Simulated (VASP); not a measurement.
# HoMoN2 (P3m1) in VASP: relaxation of cell and atoms with PBE

Aim: the relaxation of cell and atoms of HoMoN2 with PBE.

Everything below comes from runs of VASP 6.6.1. Logs are shortened: lines on timing, memory, paths and dates and some standing lists are left out, and cuts for length are marked.

## (1) The cell of the first run

It takes space group P3m1 (No. 156, trigonal). The conventional cell has a = 4.242 Å, b = 4.242 Å, c = 4.811 Å, α = 90.00°, β = 90.00°, γ = 120.00°. Ho (site symmetry 3m) has 5 N at 2.36 to 2.63 Å within 3.1 Å. Mo (site symmetry 3m) has 1 N at 1.62 Å within 2.2 Å. N (site symmetry 3m) has 1 Mo at 1.62 Å within 2.2 Å. N (site symmetry 3m) has 2 Ho at 2.36 to 2.45 Å and 3 Mo at 2.46 Å and 3 N at 2.82 Å within 3.1 Å.

The cell was generated, and may not be a known phase.

## (2) Relaxation of cell and atoms, PBE, collinear spin

Contents of INCAR:

```
  PREC = Accurate
  ENCUT = 600
  EDIFF = 1E-7
  ISMEAR = 0
  SIGMA = 0.15
  LREAL = F
  LASPH = T
  NELM = 200
  ALGO = Normal
  ISIF = 3
  LWAVE = F
  LCHARG = F
  ISPIN = 2
  MAGMOM = 0 1 0 0
  LORBIT = 11
  LMAXMIX = 6
  GGA = PE
  IBRION = 2
  NSW = 36
  EDIFFG = -0.08
  GGA_COMPAT = F
  NELMIN = 4
```

Contents of KPOINTS:

```
regular mesh
0
Gamma
  4 4 3
```

Contents of POSCAR:

```
HoMoN2
1.0
    4.2422406800      0.0000000000      0.0000000000
   -2.1211203400      3.6738882000      0.0000000000
    0.0000000000      0.0000000000      4.8108759700
Ho Mo N
1 1 2
Direct
    0.6666666700      0.3333333300      0.4288052500
    0.0000000000      0.0000000000      0.8913987900
    0.0000000000      0.0000000000      0.2274439300
    0.6666666700      0.3333333300      0.9384170700
```

Potentials or basis: VASP PAW PBE potentials, release 64 (Ho_3, Mo_sv, N), 4f in core.

Run with:

```
$ cat potpaw_PBE.64/Ho_3/POTCAR potpaw_PBE.64/Mo_sv/POTCAR potpaw_PBE.64/N/POTCAR > POTCAR
$ mpirun -np 1 vasp_std > vasp.out
```

OUTCAR:

```text
PREC = Accurate
   ENCUT = 600
   EDIFF = 1E-7
   ISMEAR = 0
   LREAL = F
   LASPH = T
   NELM = 200
   ISIF = 3
   ISPIN = 2
   LORBIT = 11
   GGA = PE
   IBRION = 2
   NSW = 36
   EDIFFG = -0.08
   NELMIN = 4

 ion  position               nearest neighbor table
   1  0.667  0.333  0.429-   4 2.36   4 2.45   3 2.63   3 2.63   3 2.63   2 3.31   2 3.31   2 3.31
                             2 3.56   2 3.56   2 3.56
   2  0.000  0.000  0.891-   3 1.62   4 2.46   4 2.46   4 2.46   1 3.31   1 3.31   1 3.31   1 3.56
                             1 3.56   1 3.56
   3  0.000  0.000  0.227-   2 1.62   1 2.63   1 2.63   1 2.63
   4  0.667  0.333  0.938-   1 2.36   1 2.45   2 2.46   2 2.46   2 2.46

  LATTYP: Found a hexagonal cell.
 ALAT       =     4.2422406800
 C/A-ratio  =     1.1340412609

  Lattice vectors:

 A1 = (   4.2422406800,   0.0000000000,   0.0000000000)
 A2 = (  -2.1211203400,   3.6738882000,   0.0000000000)
 A3 = (   0.0000000000,   0.0000000000,   4.8108759700)

Analysis of symmetry for initial positions (statically):
=====================================================================
 Subroutine PRICEL returns:
 Original cell was already a primitive cell.

 Routine SETGRP: Setting up the symmetry group for a
 hexagonal supercell.

 Subroutine GETGRP returns: Found  6 space group operations
 (whereof  6 operations were pure point group operations)
 out of a pool of 24 trial point group operations.

The static configuration has the point symmetry C_3v.

Analysis of symmetry for dynamics (positions and initial velocities):
=====================================================================
 Subroutine PRICEL returns:
 Original cell was already a primitive cell.

 Routine SETGRP: Setting up the symmetry group for a
 hexagonal supercell.

 Subroutine GETGRP returns: Found  6 space group operations
 (whereof  6 operations were pure point group operations)
 out of a pool of 24 trial point group operations.

The dynamic configuration has the point symmetry C_3v.

Analysis of structural, dynamic, and magnetic symmetry:
=====================================================================
 Subroutine PRICEL returns:
 Original cell was already a primitive cell.

 Routine SETGRP: Setting up the symmetry group for a
 hexagonal supercell.

 Subroutine GETGRP returns: Found  6 space group operations
 (whereof  6 operations were pure point group operations)
 out of a pool of 24 trial point group operations.

The overall configuration has the point symmetry C_3v.

 Subroutine INISYM returns: Found  6 space group operations
 (whereof  6 operations are pure point group operations),
 and found     1 'primitive' translations

----------------------------------------------------------------------------------------

                                     Primitive cell

  volume of cell :      74.9800

  direct lattice vectors                    reciprocal lattice vectors
     4.242240680  0.000000000  0.000000000     0.235724485  0.136095595  0.000000000
    -2.121120340  3.673888200  0.000000000     0.000000000  0.272191190  0.000000000
     0.000000000  0.000000000  4.810875970     0.000000000  0.000000000  0.207862353

  length of vectors
     4.242240680  4.242240682  4.810875970     0.272191190  0.272191190  0.207862353

  position of ions in fractional coordinates (direct lattice)
     0.666666670  0.333333330  0.428805250
     0.000000000  0.000000000  0.891398790
     0.000000000  0.000000000  0.227443930
     0.666666670  0.333333330  0.938417070

  ion indices of the primitive-cell ions
   primitive index   ion index
                 1           1
                 2           2
                 3           3
                 4           4

----------------------------------------------------------------------------------------

 KPOINTS: regular mesh

Automatic generation of k-mesh.
 Grid dimensions read from file:
 generate k-points for:    4    4    3

 Generating k-lattice:

  Cartesian coordinates                     Fractional coordinates (reciprocal lattice)
     0.058931121  0.034023899  0.000000000     0.250000000  0.000000000  0.000000000
     0.000000000  0.068047797  0.000000000     0.000000000  0.250000000  0.000000000
     0.000000000  0.000000000  0.069287451     0.000000000  0.000000000  0.333333333

  Length of vectors
     0.068047797  0.068047797  0.069287451

  Shift w.r.t. Gamma in fractional coordinates (k-lattice)
     0.000000000  0.000000000  0.000000000

 Subroutine IBZKPT returns following result:
 ===========================================

 Found      9 irreducible k-points:

 Following reciprocal coordinates:
            Coordinates               Weight
  0.000000  0.000000  0.000000      1.000000
  0.250000 -0.000000  0.000000      6.000000
  0.500000 -0.000000  0.000000      3.000000
  0.250000  0.250000  0.000000      6.000000
  0.000000  0.000000  0.333333      2.000000
  0.250000 -0.000000  0.333333      6.000000
  0.000000  0.250000  0.333333      6.000000
  0.500000 -0.000000  0.333333      6.000000
  0.250000  0.250000  0.333333     12.000000
   k-points           NKPTS =      9   k-points in BZ     NKDIM =      9   number of bands    NBANDS=     21
   number of dos      NEDOS =    301   number of ions     NIONS =      4
   total plane-waves  NPLWV =  51840
   dimension x,y,z NGX =    36 NGY =   36 NGZ =   40
   dimension x,y,z NGXF=    72 NGYF=   72 NGZF=   80
   ions per type =               1   1   2
   NGX,Y,Z   is equivalent  to a cutoff of  14.11, 14.11, 13.82 a.u.
   NGXF,Y,Z  is equivalent  to a cutoff of  28.22, 28.22, 27.65 a.u.
 SYSTEM =  unknown system
   PREC   = accura    normal or accurate (medium, high low for compatibility)
   ISTART =      0    job   : 0-new  1-cont  2-samecut
   ICHARG =      2    charge: 1-file 2-atom 10-const
   ISPIN  =      2    spin polarized calculation?
   LNONCOLLINEAR =      F non collinear calculations
   LSORBIT =      F    spin-orbit coupling
   LASPH  =      T    aspherical Exc in radial PAW
   ENCUT  =  600.0 eV  44.10 Ry    6.64 a.u.   8.47  8.47  9.61*2*pi/ulx,y,z
   NELM   =    200;   NELMIN=  4; NELMDL= -5     # of ELM steps
   EDIFF  = 0.1E-06   stopping-criterion for ELM
   LREAL  =      F    real-space projection
   EDIFFG = -.8E-01   stopping-criterion for IOM
   NSW    =     36    number of steps for IOM
   IBRION =      2    ionic relax: 0-MD 1-quasi-New 2-CG
   NFREE  =      1    steps in history (QN), initial steepest desc. (CG)
   ISIF   =      3    stress and relaxation
   ISYM   =      2    0-nonsym 1-usesym 2-fastsym
   POTIM  = 0.5000    time-step for ionic-motion
   TEBEG  =    0.0;   TEEND  =   0.0 temperature during run
   PSTRESS=    0.0 pullay stress
   NELECT =      33.0000    total number of electrons
   NUPDOWN=      -1.0000    fix difference up-down
   EMIN   =  10.00;   EMAX   =-10.00  energy-range for DOS
   EFERMI =   0.00;   METHOD = LEGACY
   ISMEAR =     0;   SIGMA  =   0.15  broadening in eV -4-tet -1-fermi 0-gaus
   EFERMI_NEDOS =   21; number of points for ismear=-14 and -15
   IALGO  =     38    algorithm
   IMIX   =      4    mixing-type and parameters
     AMIX     =   0.40;   BMIX     =  1.00
     AMIX_MAG =   1.60;   BMIX_MAG =  1.00
  volume/ion in A,a.u.               =      18.74       126.50
  Fermi-wavevector in a.u.,A,eV,Ry     =   1.245272  2.353224 21.098598  1.550703
  Thomas-Fermi vector in A             =   2.379502
   LORBIT       =     11    0 simple, 1 ext, 2 COOP (PROOUT), +10 PAW based schemes
   GGA     = PE    functional components
   LHFCALC =     F    Hartree Fock is set to
   AEXX    =    0.0000 exact exchange contribution
   IVDW    =     0    specifies the selected vdW correction
   LEPSILON=     F    determine dielectric tensor
   LRPA    =     F    only Hartree local field effects (RPA)
 conjugate gradient relaxation of ions
 spin polarized calculation
 Gauss-broadening in eV      SIGMA  =   0.15
  energy-cutoff  :      600.00
  volume of cell :       74.98
 maximum number of plane-waves:      2527
 NGX is ok and might be reduce to    36
   NGX = 17   NGY = 17   NGZ = 19

--------------------------------------- Ionic step        1  -------------------------------------------

 number of electron      33.0000001 magnetization       0.0020399

 number of electron      33.0000001 magnetization      -0.0064129

 Free energy of the ion-electron system (eV)
  ---------------------------------------------------
  ext. energy  EPLUGINS =         0.00000000
  ---------------------------------------------------
  free energy    TOTEN  =       -31.20347687 eV

  energy without entropy =      -31.13635624  energy(sigma->0) =      -31.16991655

------------------------ aborting loop because EDIFF is reached ----------------------------------------

  FORCE on cell =-STRESS in cart. coord.  units (eV):
  Direction    XX          YY          ZZ          XY          YZ          ZX
  --------------------------------------------------------------------------------------
  -------------------------------------------------------------------------------------
  Total       -8.0714704     -8.0714704      4.8596540      0.0000000      0.0000000      0.0000000
  in kB     -172.4716976   -172.4716978    103.8413986      0.0000000      0.0000000      0.0000000
  external PRESSURE =     -80.3673323 kB  Pullay stress =       0.0000000 kB
[... 99 lines left out ...]
  FREE ENERGIE OF THE ION-ELECTRON SYSTEM (eV)
  ---------------------------------------------------
  free  energy   TOTEN  =       -33.4254011017 eV

  energy  without entropy=      -33.3543225336  energy(sigma->0) =      -33.38986182

[... ionic steps 4 to 12 ...]

--------------------------------------- Ionic step       13  -------------------------------------------

 number of electron      32.9999999 magnetization       0.0000499

------------------------ aborting loop because EDIFF is reached ----------------------------------------
[... 73 lines left out ...]
 number of electron      32.9999999 magnetization      -0.0000325

 number of electron      32.9999999 magnetization       0.0000091

 Free energy of the ion-electron system (eV)
  ---------------------------------------------------
  ext. energy  EPLUGINS =         0.00000000
  ---------------------------------------------------
  free energy    TOTEN  =       -35.09461977 eV

  energy without entropy =      -35.03579315  energy(sigma->0) =      -35.06520646

 E-fermi :   6.7774     XC(G=0): -11.5556

 val. band max:        6.7490904911   @ k =   0.5000  -0.0000   0.3333
 cond. band min:       6.8057229153   @ k =   0.0000   0.0000   0.3333
 fundamental gap:      0.0566324242
 Fermi energy:         6.7773867868

 spin component 1

 k-point     1 :       0.0000    0.0000    0.0000
  band No.  band energies     occupation
      1     -55.0451      1.00000
      2     -29.1151      1.00000
      3     -29.1151      1.00000
      4     -29.1075      1.00000
      5     -15.9603      1.00000
      6     -15.7040      1.00000
[... 205 lines left out ...]
     20       9.6450      0.00000
     21      10.6775      0.00000
 Fermi energy:         6.7773867868

 spin component 2

 k-point     1 :       0.0000    0.0000    0.0000
  band No.  band energies     occupation
      1     -55.0451      1.00000
      2     -29.1151      1.00000
      3     -29.1151      1.00000
      4     -29.1075      1.00000
      5     -15.9603      1.00000
      6     -15.7040      1.00000
[... 236 lines left out ...]
  FREE ENERGIE OF THE ION-ELECTRON SYSTEM (eV)
  ---------------------------------------------------
  free  energy   TOTEN  =       -35.0946197685 eV

  energy  without entropy=      -35.0357931491  energy(sigma->0) =      -35.06520646

 reached required accuracy - stopping structural energy minimisation

 total charge

# of ion       s       p       d       tot
------------------------------------------
    1        0.434   7.187   1.884   9.505
    2        2.249   6.147   3.825  12.221
    3        1.248   2.463   0.000   3.711
    4        1.245   2.382   0.000   3.627
--------------------------------------------------
tot          5.177  18.178   5.710  29.065

 magnetization (x)

# of ion       s       p       d       tot
------------------------------------------
    1       -0.000   0.000  -0.000  -0.000
    2        0.000   0.000   0.000   0.000
    3       -0.000   0.000   0.000   0.000
    4       -0.000  -0.000   0.000  -0.000
--------------------------------------------------
tot         -0.000   0.000   0.000   0.000
```

Wall time 16 min (1 thread of AMD EPYC 7R43 (Zen 3), shared host); peak memory 0.27 GiB.

Results:

| Item | Value |
| --- | --- |
| Free energy | -35.0946 eV |
| Relaxed volume | 14.00 Å³/atom |
| Relaxed cell | a = 3.747 Å, b = 3.747 Å, c = 4.604 Å, α = 90.00°, β = 90.00°, γ = 120.00° |
| Space group after relaxing (to 0.1 Å) | P-6m2 (No. 187) |
| Energy gained by relaxing | 972.8 meV/atom |
| Ionic steps | 15 |
| Pressure after relaxing | 0.0 GPa |
| Largest force after relaxing | 0.061 eV/Å |
| Net moment | 0.00 μB per cell |
| Valence electrons inside the program's atomic spheres | Ho 9.51; Mo 12.22; N 3.71, 3.63 |

Forces in eV/Å, atoms in the order of the input:
```
Ho   0.000  0.000 -0.032
Mo   0.000  0.000  0.012
N    0.000  0.000  0.061
N    0.000  0.000 -0.041
```

Stress tensor (GPa, compression positive):
```
 0.35  0.00  0.00
 0.00  0.35  0.00
 0.00  0.00 -0.78
```

Step by step:
| step | energy change (eV) | largest force (eV/Å) | pressure (GPa) | volume (Å³) |
| --- | --- | --- | --- | --- |
| 1 | 0.0000 | 8.4290 | -8.04 | 74.98 |
| 2 | -2.1302 | 3.7537 | -19.12 | 64.67 |
| 3 | -2.2219 | 3.6649 | -16.10 | 63.44 |
| 4 | -1.8756 | 2.2590 | 56.23 | 46.87 |
| 5 | -3.0540 | 3.1310 | 5.86 | 55.11 |
| 6 | -3.8110 | 1.5083 | 1.85 | 55.56 |
| 7 | -3.8197 | 1.4959 | 2.03 | 55.60 |
| 8 | -3.8206 | 1.4994 | 1.97 | 55.59 |
| 9 | -3.8715 | 0.3498 | -2.69 | 56.96 |
| 10 | -3.8806 | 0.1773 | -1.56 | 56.56 |
| 11 | -3.8833 | 0.1736 | 1.41 | 55.65 |
| 12 | -3.8847 | 0.1749 | 0.29 | 55.99 |
| 13 | -3.8868 | 0.1462 | 0.17 | 55.99 |
| 14 | -3.8895 | 0.0766 | -0.08 | 56.01 |
| 15 | -3.8911 | 0.0606 | -0.03 | 55.99 |

Final structure:
```
Ho Mo N
1.0
     3.74734    0.00000    0.00000
    -1.87367    3.24529    0.00000
     0.00000    0.00000    4.60395
Ho Mo N
1 1 2
Direct
  0.66667 0.33333 0.37310
  0.00000 0.00000 0.87297
  0.00000 0.00000 0.36691
  0.66667 0.33333 0.87308
```

Levels at points of the mesh, in eV from the Fermi level:
Spin up:
| k point | band 13 | band 14 | band 15 | band 16 | band 17 | band 18 | band 19 | band 20 | band 21 |
| --- | --- | --- | --- | --- | --- | --- | --- | --- | --- |
| (0.00, 0.00, 0.00) | -3.91 | -3.49 | -1.87 | -1.07 | -1.07 | 0.26 | 1.32 | 4.01 | 4.01 |
| (0.50, 0.00, 0.00) | -3.60 | -3.56 | -2.06 | -1.65 | -0.68 | 0.27 | 1.03 | 1.60 | 3.75 |
Spin down:
```csv
k point,band 14,band 15,band 16,band 17,band 18,band 19,band 20,band 21
"(0.00, 0.00, 0.00)",-3.49,-1.87,-1.07,-1.07,0.26,1.32,4.01,4.01
"(0.50, 0.00, 0.00)",-3.56,-2.06,-1.65,-0.68,0.27,1.03,1.60,3.75
```

Caveat: the k points lie up to 0.48 Å⁻¹ apart in the final cell; the magnetic or orbital state may not be the lowest; the volume moved by over 15 % at a fixed basis, so the end points are rough; the moments typed at the start vanished in this run; spin-orbit coupling is left out, which moves the levels of the heavy elements; the 4f electrons are frozen in the core, so they carry no moment and show no levels; the relaxation stopped at a loose force limit of 0.08 eV/Å, so its end isn't a converged minimum. With open d or f shells a metallic result of PBE can be an artefact of self-interaction; +U or a hybrid may open a gap.
